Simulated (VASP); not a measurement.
# Be5ZnO6 (an interface model) in VASP: a series of runs

Be5ZnO6 (an interface model) is run at these levels: PBEsol; tasks: single point.

Everything below comes from runs of VASP 6.6.1. Logs are shortened: lines on timing, memory, paths and dates and some standing lists are left out, and cuts for length are marked.

## Step 1: The cell of the first run

The cell holds layers of an interface, 12 atoms: a = 3.230 Å, b = 3.230 Å, c = 11.850 Å, α = 90.00°, β = 90.00°, γ = 120.00°.

## Step 2: Single point, PBEsol

INCAR

```
SYSTEM = Be5ZnO6
PREC = Accurate
ENCUT = 520
EDIFF = 1E-6
ISMEAR = -1
SIGMA = 0.05
LREAL = .FALSE.
LASPH = .TRUE.
NELM = 120
ALGO = Normal
ISIF = 2
LWAVE = .FALSE.
LCHARG = .TRUE.
GGA = PS
LELF = .TRUE.
LVHAR = .TRUE.
NBANDS = 41
GGA_COMPAT = .FALSE.
```

KPOINTS

```
Automatic mesh
0
G
  4 4 1
  0 0 0
```

POSCAR

```
Be5ZnO6
1.0
    3.2299240000      0.0000000000      0.0000000000
   -1.6149620000      2.7971960000      0.0000000000
    0.0000000000      0.0000000000     11.8500920000
Zn Be O
1 5 6
Direct
    0.6782440000      0.3366520000      0.2169600000
    0.6746880000      0.3107850000      0.5794630000
    0.6510840000      0.2933760000      0.9016530000
    0.3068710000      0.6432840000      0.4273650000
    0.3024350000      0.6637580000      0.7331850000
    0.3421320000      0.6809670000      0.0577070000
    0.3217990000      0.6580260000      0.1650080000
    0.3144500000      0.6397780000      0.5479930000
    0.3132830000      0.6806800000      0.8588850000
    0.6658870000      0.3309100000      0.3911030000
    0.6674430000      0.3298450000      0.6923770000
    0.6384970000      0.2802100000      0.0032160000
```

Potentials or basis: VASP PAW PBE potentials, release 64 (Zn, Be, O).

Run with:

```bash
> cat potpaw_PBE.64/Zn/POTCAR potpaw_PBE.64/Be/POTCAR potpaw_PBE.64/O/POTCAR > POTCAR
> mpirun -np 1 vasp_std > vasp.out
```

OUTCAR:

```text
SYSTEM = Be5ZnO6
   PREC = Accurate
   ENCUT = 520
   EDIFF = 1E-6
   ISMEAR = -1
   LREAL = .FALSE.
   LASPH = .TRUE.
   NELM = 120
   ISIF = 2
   GGA = PS

 ion  position               nearest neighbor table
   1  0.678  0.337  0.217-   7 1.90   7 1.99   7 2.00  10 2.06   6 2.63   6 2.65   6 2.68
   2  0.675  0.311  0.579-  11 1.34   8 1.83   8 1.92   8 1.96
   3  0.651  0.293  0.902-  12 1.20   9 1.79   9 1.93   9 2.09
   4  0.307  0.643  0.427-   8 1.43  10 1.84  10 1.93  10 1.97
   5  0.302  0.664  0.733-   9 1.49  11 1.84  11 1.93  11 2.01
   6  0.342  0.681  0.058-   7 1.27  12 1.80  12 2.06  12 2.08   1 2.63   1 2.65   1 2.68
   7  0.322  0.658  0.165-   6 1.27   1 1.90   1 1.99   1 2.00
   8  0.314  0.640  0.548-   4 1.43   2 1.83   2 1.92   2 1.96
   9  0.313  0.681  0.859-   5 1.49   3 1.79   3 1.93   3 2.09
  10  0.666  0.331  0.391-   4 1.84   4 1.93   4 1.97   1 2.06
  11  0.667  0.330  0.692-   2 1.34   5 1.84   5 1.93   5 2.01
  12  0.638  0.280  0.003-   3 1.20   6 1.80   6 2.06   6 2.08

  LATTYP: Found a hexagonal cell.
 ALAT       =     3.2299240000
 C/A-ratio  =     3.6688454589

  Lattice vectors:

 A1 = (   3.2299240000,   0.0000000000,   0.0000000000)
 A2 = (  -1.6149620000,   2.7971960000,   0.0000000000)
 A3 = (   0.0000000000,   0.0000000000,  11.8500920000)

Analysis of symmetry for initial positions (statically):
=====================================================================
 Subroutine PRICEL returns:
 Original cell was already a primitive cell.

 Routine SETGRP: Setting up the symmetry group for a
 hexagonal supercell.

 Subroutine GETGRP returns: Found  1 space group operations
 (whereof  1 operations were pure point group operations)
 out of a pool of 24 trial point group operations.

The static configuration has the point symmetry C_1 .

Analysis of symmetry for dynamics (positions and initial velocities):
=====================================================================
 Subroutine PRICEL returns:
 Original cell was already a primitive cell.

 Routine SETGRP: Setting up the symmetry group for a
 hexagonal supercell.

 Subroutine GETGRP returns: Found  1 space group operations
 (whereof  1 operations were pure point group operations)
 out of a pool of 24 trial point group operations.
[... 111 lines left out ...]
   NFREE  =      0    steps in history (QN), initial steepest desc. (CG)
   ISIF   =      2    stress and relaxation
   ISYM   =      2    0-nonsym 1-usesym 2-fastsym
   POTIM  = 0.5000    time-step for ionic-motion
   TEBEG  =    0.0;   TEEND  =   0.0 temperature during run
   PSTRESS=    0.0 pullay stress
   NELECT =      58.0000    total number of electrons
   NUPDOWN=      -1.0000    fix difference up-down
   EMIN   =  10.00;   EMAX   =-10.00  energy-range for DOS
   EFERMI =   0.00;   METHOD = LEGACY
   ISMEAR =    -1;   SIGMA  =   0.05  broadening in eV -4-tet -1-fermi 0-gaus
   EFERMI_NEDOS =   21; number of points for ismear=-14 and -15
   IALGO  =     38    algorithm
   IMIX   =      4    mixing-type and parameters
     AMIX     =   0.40;   BMIX     =  1.00
     AMIX_MAG =   1.60;   BMIX_MAG =  1.00
  volume/ion in A,a.u.               =       8.92        60.21
  Fermi-wavevector in a.u.,A,eV,Ry     =   1.334561  2.521955 24.232708  1.781054
  Thomas-Fermi vector in A             =   2.463333
   LORBIT       =      0    0 simple, 1 ext, 2 COOP (PROOUT), +10 PAW based schemes
   GGA     = PS    functional components
   LHFCALC =     F    Hartree Fock is set to
   AEXX    =    0.0000 exact exchange contribution
   IVDW    =     0    specifies the selected vdW correction
   LEPSILON=     F    determine dielectric tensor
   LRPA    =     F    only Hartree local field effects (RPA)
 non-spin polarized calculation
  energy-cutoff  :      520.00
  volume of cell :      107.06
 maximum number of plane-waves:      2894
   NGX = 13   NGY = 13   NGZ = 45

 number of electron      58.0000005 magnetization

 Free energy of the ion-electron system (eV)
  ---------------------------------------------------
  ext. energy  EPLUGINS =         0.00000000
  ---------------------------------------------------
  free energy    TOTEN  =       -74.05986067 eV

  energy without entropy =      -74.05986067  energy(sigma->0) =      -74.05986067

 E-fermi :   3.4662     XC(G=0): -10.6527

 val. band max:        2.4391524872   @ k =   0.0000   0.2500   0.0000
 cond. band min:       4.4303001944   @ k =   0.0000   0.0000   0.0000
 fundamental gap:      1.9911477073
 Fermi energy:         3.4662248696

 k-point     1 :       0.0000    0.0000    0.0000
  band No.  band energies     occupation
      1     -17.8694      2.00000
      2     -15.8063      2.00000
      3     -15.6299      2.00000
      4     -14.7390      2.00000
      5     -13.9180      2.00000
      6     -13.2562      2.00000
[... 429 lines left out ...]
     40      13.3030      0.00000
     41      13.4414      0.00000

------------------------ aborting loop because EDIFF is reached ----------------------------------------

  FORCE on cell =-STRESS in cart. coord.  units (eV):
  Direction    XX          YY          ZZ          XY          YZ          ZX
  --------------------------------------------------------------------------------------
  -------------------------------------------------------------------------------------
  Total      -14.2127096    -16.1200690     46.0631789     -0.4518523     -0.6674314     -1.0471997
  in kB     -212.6916991   -241.2351316    689.3306113     -6.7619214     -9.9880401    -15.6712326
  external PRESSURE =      78.4679269 kB  Pullay stress =       0.0000000 kB

 VOLUME and BASIS-vectors are now :
 -----------------------------------------------------------------------------
  energy-cutoff  :      520.00
  volume of cell :      107.06
      direct lattice vectors                 reciprocal lattice vectors
     3.229924000  0.000000000  0.000000000     0.309604808  0.178750434  0.000000000
    -1.614962000  2.797196000  0.000000000     0.000000000  0.357500869  0.000000000
     0.000000000  0.000000000 11.850092000     0.000000000  0.000000000  0.084387530

 POSITION                                       TOTAL-FORCE (eV/Angst)
 -----------------------------------------------------------------------------------
      1.64700      0.94168      2.57100        -0.516132     -0.307304      1.661793
      1.67728      0.86933      6.86669         0.152057     -0.099815     -5.459283
      1.62916      0.82063     10.68467         0.396722      0.252560    -16.367811
     -0.04771      1.79939      5.06431         0.007658     -0.033321     -2.051008
     -0.09510      1.85666      8.68831        -0.063058     -0.046435     -1.524667
      0.00532      1.90480      0.68383         0.161211      0.772395    -12.209058
     -0.02330      1.84063      1.95536         0.341697     -0.307093     10.002922
     -0.01757      1.78958      6.49377        -0.047319      0.251447      1.643808
     -0.08739      1.90400     10.17787         0.037837     -0.264149      1.095876
      1.61636      0.92562      4.63461         0.028069     -0.053720     -1.695101
      1.62310      0.92264      8.20473        -0.145552      0.013760      6.839651
      1.60977      0.78380      0.03811        -0.353191     -0.178326     18.062877
 -----------------------------------------------------------------------------------
    total drift:                               -0.000707      0.001045      0.000381

  FREE ENERGIE OF THE ION-ELECTRON SYSTEM (eV)
  ---------------------------------------------------
  free  energy   TOTEN  =       -74.0598606695 eV

  energy  without entropy=      -74.0598606684  energy(sigma->0) =      -74.05986067
```

OSZICAR:

```text
N       E                     dE             d eps       ncg     rms          rms(c)
DAV:   1     0.508100663435E+03    0.50810E+03   -0.28287E+04   820   0.151E+03
DAV:   2    -0.148405689919E+02   -0.52294E+03   -0.48135E+03   877   0.389E+02
DAV:   3    -0.829419961020E+02   -0.68101E+02   -0.67052E+02   975   0.154E+02
DAV:   4    -0.851189618268E+02   -0.21770E+01   -0.21679E+01  1048   0.289E+01
DAV:   5    -0.851481364113E+02   -0.29175E-01   -0.29136E-01   999   0.336E+00    0.194E+01
DAV:   6    -0.745131755214E+02    0.10635E+02   -0.31431E+01  1223   0.538E+01    0.868E+00
DAV:   7    -0.742976867097E+02    0.21549E+00   -0.44447E+00   984   0.125E+01    0.587E+00
DAV:   8    -0.741012988444E+02    0.19639E+00   -0.13223E+00  1191   0.123E+01    0.152E+00
DAV:   9    -0.740719139412E+02    0.29385E-01   -0.38916E-01  1256   0.959E+00    0.957E-01
DAV:  10    -0.740625798559E+02    0.93341E-02   -0.11548E-01  1264   0.271E+00    0.299E-01
DAV:  11    -0.740611495518E+02    0.14303E-02   -0.11733E-02  1248   0.169E+00    0.198E-01
DAV:  12    -0.740598451530E+02    0.13044E-02   -0.58074E-03  1320   0.101E+00    0.650E-02
DAV:  13    -0.740600181597E+02   -0.17301E-03   -0.36638E-03  1096   0.474E-01    0.963E-02
DAV:  14    -0.740598763861E+02    0.14177E-03   -0.42350E-04  1296   0.334E-01    0.281E-02
DAV:  15    -0.740598622126E+02    0.14174E-04   -0.10672E-04  1208   0.130E-01    0.155E-02
DAV:  16    -0.740598601901E+02    0.20225E-05   -0.36151E-05  1232   0.570E-02    0.495E-03
DAV:  17    -0.740598608356E+02   -0.64552E-06   -0.12875E-05  1064   0.235E-02    0.420E-03
DAV:  18    -0.740598606695E+02    0.16613E-06   -0.48205E-07   680   0.781E-03
   1 F= -.74059861E+02 E0= -.74059861E+02  d E =-.109043E-08
```

stdout:

```text
POSCAR found type information on POSCAR ZnBeO
 POSCAR found :  3 types and      12 ions
 scaLAPACK will be used
 -----------------------------------------------------------------------------
|                                                                             |
|                                                                             |
|     You enforced a specific xc type in the INCAR file but a different       |
|     I HOPE YOU KNOW WHAT YOU ARE DOING!                                     |
|                                                                             |
 -----------------------------------------------------------------------------

 LDA part: xc-table for (Slater+PW92), standard interpolation
 POSCAR, INCAR and KPOINTS ok, starting setup
 FFT: planning ... GRIDC
 FFT: planning ... GRID_SOFT
 FFT: planning ... GRID
 WAVECAR not read
 entering main loop
```

It took 30 s on 1 thread of Intel Xeon 6975P-C (Granite Rapids), shared host; peak memory 0.22 GiB.

Results:

| Quantity | Value |
| --- | --- |
| Free energy | -74.0599 eV |
| Pressure | 7.8 GPa |
| Largest force | 18.067 eV/Å |
| Band gap on the k mesh | 1.99 eV, indirect (least direct gap 2.06 eV) |

Forces on the atoms (eV/Å):
```
Zn   -0.516  -0.307   1.662
Be    0.152  -0.100  -5.459
Be    0.397   0.253 -16.368
Be    0.008  -0.033  -2.051
Be   -0.063  -0.046  -1.525
Be    0.161   0.772 -12.209
O     0.342  -0.307  10.003
O    -0.047   0.251   1.644
O     0.038  -0.264   1.096
O     0.028  -0.054  -1.695
O    -0.146   0.014   6.840
O    -0.353  -0.178  18.063
```

Levels at points of the mesh, in eV from the valence-band top:
| k point | band 25 | band 26 | band 27 | band 28 | band 29 | band 30 | band 31 | band 32 | band 33 | band 34 |
| --- | --- | --- | --- | --- | --- | --- | --- | --- | --- | --- |
| (0.00, 0.00, 0.00) | -1.05 | -0.90 | -0.60 | -0.25 | -0.07 | 1.99 | 4.24 | 5.31 | 6.53 | 7.29 |
| (0.50, 0.00, 0.00) | -1.66 | -1.07 | -0.94 | -0.56 | -0.10 | 5.11 | 5.61 | 6.79 | 7.47 | 8.18 |
| (0.00, 0.50, 0.00) | -1.59 | -1.01 | -0.90 | -0.63 | -0.04 | 5.11 | 5.43 | 6.79 | 7.65 | 8.24 |
| (0.50, 0.50, 0.00) | -1.70 | -1.22 | -0.85 | -0.52 | -0.27 | 5.13 | 5.48 | 6.73 | 7.56 | 8.11 |

Caveat: the k points lie up to 0.56 Å⁻¹ apart; the PAW data sets were made with another functional, which shifts forces and pressure a little.

## Step 3: Single point, PBEsol

INCAR

```
SYSTEM = Be5ZnO6
  PREC = Accurate
  ENCUT = 520
  EDIFF = 1E-6
  ISMEAR = -1
  SIGMA = 0.05
  LREAL = .False.
  LASPH = .True.
  NELM = 120
  ALGO = Normal
  ISIF = 2
  LWAVE = .False.
  LCHARG = .False.
  GGA = PS
  NELECT = 59.0
  NBANDS = 41
  GGA_COMPAT = .False.
```

KPOINTS

```
Automatic mesh
0
Gamma
  4 4 1
  0 0 0
```

POSCAR is that of step 2.

Potentials or basis: VASP PAW PBE potentials, release 64 (Zn, Be, O).

Run with:

```bash
> cat potpaw_PBE.64/Zn/POTCAR potpaw_PBE.64/Be/POTCAR potpaw_PBE.64/O/POTCAR > POTCAR
> mpirun -np 1 vasp_std > vasp.out
```

Wall time 25 s (1 thread of Intel Xeon 6975P-C (Granite Rapids), shared host); peak memory 0.22 GiB.

The run converged. Its results:

```
Free energy   : -67.5809 eV
Largest force : 15.541 eV/Å
```

Forces in eV/Å, atoms in the order of the input:
```
Zn   -0.540  -0.303   2.163
Be    0.163  -0.095  -6.931
Be    0.385   0.190 -14.971
Be    0.013  -0.012  -3.595
Be   -0.078  -0.043  -1.607
Be    0.172   0.840  -9.738
O     0.356  -0.237   7.497
O    -0.058   0.220   3.321
O     0.002  -0.243   0.173
O     0.034  -0.060   0.949
O    -0.122   0.033   7.204
O    -0.326  -0.289  15.535
```

Levels at points of the mesh, in eV from the Fermi level:
| k point | band 25 | band 26 | band 27 | band 28 | band 29 | band 30 | band 31 | band 32 | band 33 | band 34 |
| --- | --- | --- | --- | --- | --- | --- | --- | --- | --- | --- |
| (0.00, 0.00, 0.00) | -5.67 | -5.63 | -5.49 | -5.23 | -5.07 | -1.76 | -0.61 | -0.10 | 1.35 | 1.76 |
| (0.50, 0.00, 0.00) | -6.68 | -6.60 | -6.30 | -5.41 | -5.31 | 1.28 | 1.80 | 1.96 | 2.20 | 2.46 |
| (0.00, 0.50, 0.00) | -6.60 | -6.56 | -6.20 | -5.47 | -5.34 | 1.39 | 1.80 | 1.85 | 2.22 | 2.43 |
| (0.50, 0.50, 0.00) | -6.70 | -6.55 | -6.28 | -5.49 | -5.28 | 1.33 | 1.74 | 1.94 | 2.23 | 2.36 |

Caveat: the k points lie up to 0.56 Å⁻¹ apart; the cell carries a net charge on a neutralising background, which shifts energy and pressure; the cell is charged against a uniform background, so pressure and absolute levels hang on convention; the PAW data sets were made with another functional, which shifts forces and pressure a little; an odd number of electrons without spin polarisation forces a metal; a magnetic or distorted state may lie lower.
